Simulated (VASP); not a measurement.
# SiSe2 (Ibam) in VASP: a series of runs, part 2 of 2

VASP 6.6.1. The steps go on from the part before.

## Step 3: Relaxation of shape and atoms at fixed volume, r2SCAN+D4 (27.23 Å³/atom)

This run uses another cell than the first one, of 27.23 Å³/atom.

The input, POSCAR:

```
SiSe2
1.0
   -2.9404327875      4.7919883230      2.8985290441
    2.9404327875     -4.7919883230      2.8985290441
    2.9404327875      4.7919883230     -2.8985290441
Si Se
2 4
Direct
    0.2500000000      0.2500000000      0.0000000000
    0.7500000000      0.7500000000      0.0000000000
    0.1238792211      0.7837596140      0.9076388351
    0.8761207789      0.2162403860      0.0923611649
    0.6238792211      0.7162403860      0.3401196071
    0.3761207789      0.2837596140      0.6598803929
```

The input, INCAR.step1:

```
ALGO = Normal
EDIFF = 1E-5
EDIFFG = -0.005
ENCUT = 550
GGA = PE
GGA_COMPAT = F
IBRION = 2
ISIF = 3
ISMEAR = 0
LASPH = T
LCHARG = F
LREAL = F
LWAVE = T
NELM = 120
NELMIN = 4
NSW = 100
PREC = Accurate
SIGMA = 0.05
```

The input, INCAR.step2:

```
ALGO = Normal
EDIFF = 1E-7
EDIFFG = -0.01
ENCUT = 550
GGA_COMPAT = F
IBRION = 2
ISIF = 4
ISMEAR = 0
ISTART = 1
IVDW = 13
LASPH = T
LCHARG = F
LMIXTAU = T
LREAL = F
LWAVE = F
METAGGA = R2SCAN
NELM = 120
NELMIN = 4
NSW = 60
PREC = Accurate
SIGMA = 0.05
VDW_A1 = 0.51559235
VDW_A2 = 5.77342911
VDW_S6 = 1.0
VDW_S8 = 0.6018749
```

The input, KPOINTS:

```
k-points
0
Gamma
  6 6 6
```

Potentials or basis: VASP PAW PBE potentials, release 64 (Si, Se).

Run with:

```console
$ cat potpaw_PBE.64/Si/POTCAR potpaw_PBE.64/Se/POTCAR > POTCAR
$ cp INCAR.step1 INCAR
$ mpirun -np 1 vasp_std > vasp.out
$ cp INCAR.step2 INCAR
$ mpirun -np 1 vasp_std > vasp.out
```

OUTCAR:

```text
EDIFF = 1E-7
   EDIFFG = -0.01
   ENCUT = 550
   IBRION = 2
   ISIF = 4
   ISMEAR = 0
   ISTART = 1
   IVDW = 13
   LASPH = T
   LREAL = F
   METAGGA = R2SCAN
   NELM = 120
   NELMIN = 4
   NSW = 60
   PREC = Accurate

 ion  position               nearest neighbor table
   1  0.250  0.250  0.000-   4 2.26   5 2.26   6 2.26   3 2.26   2 2.90   2 2.90
   2  0.750  0.750  0.000-   3 2.26   5 2.26   6 2.26   4 2.26   1 2.90   1 2.90
   3  0.124  0.784  0.908-   2 2.26   1 2.26
   4  0.876  0.216  0.092-   1 2.26   2 2.26
   5  0.624  0.716  0.340-   1 2.26   2 2.26
   6  0.376  0.284  0.660-   1 2.26   2 2.26

  LATTYP: Found a body centered orthorhombic cell.
 ALAT       =     5.7970580882
 B/A-ratio  =     1.0144568996
 C/A-ratio  =     1.6532483374

  Lattice vectors:

 A1 = (   2.9404327875,   4.7919883230,  -2.8985290441)
 A2 = (  -2.9404327875,   4.7919883230,   2.8985290441)
 A3 = (   2.9404327875,  -4.7919883230,   2.8985290441)

Analysis of symmetry for initial positions (statically):
=====================================================================
 Subroutine PRICEL returns:
 Original cell was already a primitive cell.

 Routine SETGRP: Setting up the symmetry group for a
 body centered orthorhombic supercell.

 Subroutine GETGRP returns: Found  8 space group operations
 (whereof  4 operations were pure point group operations)
[... 157 lines left out ...]
 conjugate gradient relaxation of ions
 non-spin polarized calculation
 Gauss-broadening in eV      SIGMA  =   0.05
  energy-cutoff  :      550.00
  volume of cell :      163.37
 maximum number of plane-waves:      4817
   NGX = 25   NGY = 25   NGZ = 25

--------------------------------------- Ionic step        1  -------------------------------------------

 number of electron      32.0000001 magnetization

 Free energy of the ion-electron system (eV)
  ---------------------------------------------------
  ext. energy  EPLUGINS =         0.00000000
  ---------------------------------------------------
  free energy    TOTEN  =       -77.80045678 eV

  energy without entropy =      -77.80045678  energy(sigma->0) =      -77.80045678

------------------------ aborting loop because EDIFF is reached ----------------------------------------

  DFT-D4 for vdW energy calculation

  Edisp (eV):   -0.67735
[... 167 lines left out ...]
--------------------------------------- Ionic step        5  -------------------------------------------

 number of electron      32.0000002 magnetization

 Free energy of the ion-electron system (eV)
  ---------------------------------------------------
  ext. energy  EPLUGINS =         0.00000000
  ---------------------------------------------------
  free energy    TOTEN  =       -77.81121611 eV

  energy without entropy =      -77.81121611  energy(sigma->0) =      -77.81121611

 E-fermi :   2.0817     XC(G=0):  -8.8031

 val. band max:        1.8525108286   @ k =  -0.3333   0.3333   0.3333
 cond. band min:       3.8559388719   @ k =   0.5000   0.5000   0.5000
 fundamental gap:      2.0034280433
 Fermi energy:         2.0816854484

 k-point     1 :       0.0000    0.0000    0.0000
  band No.  band energies     occupation
      1     -13.2863      2.00000
      2     -11.3229      2.00000
      3     -10.9656      2.00000
      4     -10.7038      2.00000
      5      -5.9681      2.00000
      6      -4.8057      2.00000
[... 541 lines left out ...]
     19       6.0523      0.00000
     20       6.0523      0.00000

 [... further k-points ...]

------------------------ aborting loop because EDIFF is reached ----------------------------------------

  DFT-D4 for vdW energy calculation

  Edisp (eV):   -0.67767
[... 29 lines left out ...]
  FREE ENERGIE OF THE ION-ELECTRON SYSTEM (eV)
  ---------------------------------------------------
  free  energy   TOTEN  =       -78.4888870723 eV

  energy  without entropy=      -78.4888870723  energy(sigma->0) =      -78.48888707

 reached required accuracy - stopping structural energy minimisation
```

OUTCAR.step1:

```text
EDIFF = 1E-5
   EDIFFG = -0.005
   ENCUT = 550
   GGA = PE
   IBRION = 2
   ISIF = 3
   ISMEAR = 0
   LASPH = T
   LREAL = F
   NELM = 120
[... 986 lines left out ...]
  -------------------------------------------------------------------------------------
  Total        0.0096290      0.0220316     -0.0192135     -0.0000000      0.0000000      0.0000000
  in kB        0.0716897      0.1640292     -0.1430477     -0.0000000      0.0000000      0.0000000
  external PRESSURE =       0.0308904 kB  Pullay stress =       0.0000000 kB
[... 21 lines left out ...]
  FREE ENERGIE OF THE ION-ELECTRON SYSTEM (eV)
  ---------------------------------------------------
  free  energy   TOTEN  =       -27.5945707560 eV

  energy  without entropy=      -27.5945707560  energy(sigma->0) =      -27.59457076

 reached required accuracy - stopping structural energy minimisation
```

OSZICAR.step1:

```text
N       E                     dE             d eps       ncg     rms          rms(c)
DAV:   1     0.175479490544E+03    0.17548E+03   -0.13172E+04  1840   0.138E+03
DAV:   2    -0.133071095367E+02   -0.18879E+03   -0.18189E+03  2564   0.211E+02
DAV:   3    -0.275374228320E+02   -0.14230E+02   -0.14095E+02  2200   0.658E+01
[... 202 lines left out ...]
       N       E                     dE             d eps       ncg     rms          rms(c)
DAV:   1    -0.275946293690E+02   -0.93135E-04   -0.28941E-03  1940   0.284E-01    0.454E-02
DAV:   2    -0.275945816235E+02    0.47745E-04   -0.12762E-04  2244   0.649E-02    0.206E-02
DAV:   3    -0.275945714111E+02    0.10212E-04   -0.48703E-05  1920   0.321E-02    0.687E-03
DAV:   4    -0.275945707560E+02    0.65507E-06   -0.25218E-06   920   0.953E-03
  27 F= -.27594571E+02 E0= -.27594571E+02  d E =-.280120E-04
```

Run time: 83 min. Hardware: 1 thread of Oxide Virtual Turin-like, shared host; peak memory 0.43 GiB.

What came out:

- Free energy: -78.4889 eV
- Energy gained by relaxing: 1.8 meV/atom
- Ionic steps: 5
- Pressure after relaxing: 0.6 GPa
- Largest force after relaxing: 0.009 eV/Å
- Band gap on the k mesh: 2.00 eV (least direct gap 2.24 eV)
- Dispersion energy per atom: -0.113 eV

Forces in eV/Å, atoms in the order of the input:
```
Si   0.000  0.000  0.000
Si   0.000  0.000  0.000
Se  -0.007 -0.005  0.000
Se   0.007  0.005  0.000
Se   0.007 -0.005  0.000
Se  -0.007  0.005  0.000
```

The path:
```csv
step,energy change (eV),largest force (eV/Å),pressure (GPa),volume (Å³)
1,0.0000,0.3048,1.61,163.37
2,-0.0107,0.0393,0.73,163.37
3,-0.0109,0.0124,0.57,163.37
4,-0.0109,0.0090,0.59,163.37
5,-0.0111,0.0087,0.57,163.37
```

Final structure:
```xyz
6
Lattice="-2.9378 4.7794 2.9088 2.9378 -4.7794 2.9088 2.9378 4.7794 -2.9088" Properties=species:S:1:pos:R:3 pbc="T T T"
Si    0.0000    0.0000    1.4544
Si    0.0000    0.0000    4.3632
Se    4.5921    1.1950    0.0000
Se   -1.6543    3.5844    2.9088
Se    1.2834    1.1950    2.9088
Se    1.6543    3.5844    0.0000
```

Levels at points of the mesh, in eV from the valence-band top:
```tsv
k point	band 12	band 13	band 14	band 15	band 16	band 17	band 18	band 19	band 20
(0.00, 0.00, 0.00)	-2.00	-1.42	-0.79	-0.58	-0.42	3.09	3.38	3.56	5.77
(0.50, 0.00, 0.00)	-2.36	-1.34	-1.34	-0.63	-0.63	3.01	3.01	4.78	4.78
(0.00, 0.50, 0.00)	-2.33	-0.98	-0.98	-0.56	-0.56	2.80	2.80	4.34	4.34
(0.50, 0.50, 0.00)	-2.29	-1.87	-1.27	-0.92	-0.06	3.41	4.50	4.69	4.74
(0.50, 0.50, 0.50)	-2.22	-2.17	-1.99	-1.42	-0.24	2.00	3.58	3.97	5.10
```

Caveat: the PAW data sets were made with another functional, which shifts forces and pressure a little.

## Step 4: Relaxation of shape and atoms at fixed volume, BLYP (52.70 Å³/atom)

This run uses another cell than the first one, of 52.70 Å³/atom.

The input, INCAR:

```
SYSTEM = SiSe2
PREC     = Accurate       ! precision mode
ENCUT    = 500            ! plane-wave cutoff, eV
EDIFF    = 1E-7           ! SCF threshold, eV
ISMEAR   = 0              ! smearing method
SIGMA    = 0.05           ! smearing width, eV
LREAL    = .False.        ! projectors in reciprocal space
LASPH    = .True.         ! aspherical terms in the spheres
NELM     = 120            ! most SCF steps
ALGO     = Normal         ! electronic algorithm
ISIF     = 4              ! what is computed and relaxed
LWAVE    = .False.        ! write WAVECAR
LCHARG   = .False.        ! write CHGCAR
GGA      = B5             ! functional
ALDAX    = 1.0          
AGGAX    = 1.0          
AGGAC    = 1.0          
ALDAC    = 0.0          
IBRION   = 2              ! ionic algorithm
NSW      = 60             ! ionic steps
EDIFFG   = -0.01          ! ionic threshold
GGA_COMPAT= .False.      
NELMIN   = 4
```

The input, KPOINTS:

```
regular mesh
0
Gamma
  6 6 6
  0 0 0
```

The input, POSCAR:

```
SiSe2
1.0
   -3.9294948713      6.6003688086      3.0476937040
    3.9294948713     -6.6003688086      3.0476937040
    3.9294948713      6.6003688086     -3.0476937040
Si Se
2 4
Direct
    0.2500000000      0.2500000000      0.0000000000
    0.7500000000      0.7500000000      0.0000000000
    0.0948388792      0.8396967383      0.9345356175
    0.9051611208      0.1603032617      0.0654643825
    0.5948388792      0.6603032617      0.2551421409
    0.4051611208      0.3396967383      0.7448578591
```

Run with:

```console
$ cat potpaw_PBE.64/Si/POTCAR potpaw_PBE.64/Se/POTCAR > POTCAR
$ mpirun -np 1 vasp_std > vasp.out
```

Run time: 38 min. Hardware: 1 thread of Oxide Virtual Turin-like, shared host; peak memory 0.64 GiB.

Results (log left out):

* Free energy: -24.4756 eV
* Energy gained by relaxing: 0.8 meV/atom
* Ionic steps: 5
* Pressure after relaxing: 0.1 GPa
* Largest force after relaxing: 0.003 eV/Å
* Band gap on the k mesh: 2.34 eV (least direct gap 2.54 eV)

Forces in eV/Å, atoms in the order of the input:
```
Si   0.000  0.000  0.000
Si   0.000  0.000  0.000
Se  -0.002  0.003  0.000
Se   0.002 -0.003  0.000
Se   0.002  0.003  0.000
Se  -0.002 -0.003  0.000
```

The path:
| step | energy change (eV) | largest force (eV/Å) | pressure (GPa) | volume (Å³) |
| --- | --- | --- | --- | --- |
| 1 | 0.0000 | 0.1756 | -0.29 | 316.18 |
| 2 | -0.0042 | 0.0549 | -0.06 | 316.18 |
| 3 | -0.0048 | 0.0038 | 0.04 | 316.18 |
| 4 | -0.0048 | 0.0077 | 0.05 | 316.18 |
| 5 | -0.0050 | 0.0030 | 0.06 | 316.18 |

Final structure:
```yaml
crystal:
  lattice:
    - [-3.93434, 6.61302, 3.03811]
    - [3.93434, -6.61302, 3.03811]
    - [3.93434, 6.61302, -3.03811]
  atoms:
    - { symbol: Si, position: [0.25000, 0.25000, 0.00000] }
    - { symbol: Si, position: [0.75000, 0.75000, 0.00000] }
    - { symbol: Se, position: [0.09417, 0.84085, 0.93502] }
    - { symbol: Se, position: [0.90583, 0.15915, 0.06498] }
    - { symbol: Se, position: [0.59417, 0.65915, 0.25332] }
    - { symbol: Se, position: [0.40583, 0.34085, 0.74668] }
```

Levels at points of the mesh, in eV from the valence-band top:
| k point | band 14 | band 15 | band 16 | band 17 | band 18 | band 19 |
| --- | --- | --- | --- | --- | --- | --- |
| (0.00, 0.00, 0.00) | -1.04 | -1.01 | -0.03 | 2.74 | 2.84 | 3.88 |
| (0.50, 0.00, 0.00) | -0.74 | -0.56 | -0.56 | 2.44 | 2.44 | 3.91 |
| (0.00, 0.50, 0.00) | -0.69 | -0.58 | -0.58 | 2.42 | 2.42 | 3.87 |
| (0.50, 0.50, 0.00) | -1.22 | -1.07 | 0.00 | 2.68 | 3.32 | 4.05 |
| (0.50, 0.50, 0.50) | -1.27 | -1.11 | -0.01 | 2.53 | 3.45 | 3.94 |

Caveat: the PAW data sets were made with another functional, which shifts forces and pressure a little; this functional lacks dispersion, which binds layers or chains, so the pressure and a relaxed spacing across them are unreliable. BLYP gaps usually lie below the measured ones, often by a third to a half.

## Step 5: The runs side by side

| level | cell | cutoff (eV) | gap on the mesh (eV) | pressure (GPa) | relaxed volume (Å³/atom) | largest force (eV/Å) |
| --- | --- | --- | --- | --- | --- | --- |
| r2SCAN+rVV10 | relaxed from a = 6.470 Å, angles 124.0, 81.7, 125.8°, 6 atoms, atomic positions A | 550 | 2.14 | -0.4 | 29.19 | 0.01 |
| r2SCAN+D4 | relaxed from a = 6.325 Å, angles 124.6, 81.5, 125.5°, 6 atoms, atomic positions B | 550 | 2.00 | 0.6 | - | 0.01 |
| BLYP | relaxed from a = 8.264 Å, angles 123.2, 74.0, 136.7°, 6 atoms, atomic positions C | 500 | 2.34 | 0.1 | 52.70 | - |

Alike in all rows: task relaxation of shape and atoms at fixed volume; potentials or basis VASP PAW PBE potentials, release 64 (Si, Se); no spin polarisation; k mesh 6 × 6 × 6; smearing gaussian 0.05 eV.

Caveats: the PAW data sets were made with another functional, which shifts forces and pressure a little; this functional lacks dispersion, which binds layers or chains, so the pressure and a relaxed spacing across them are unreliable (at least some runs).

Total energies depend on the potentials used, so only differences within one code and one set of settings carry meaning.
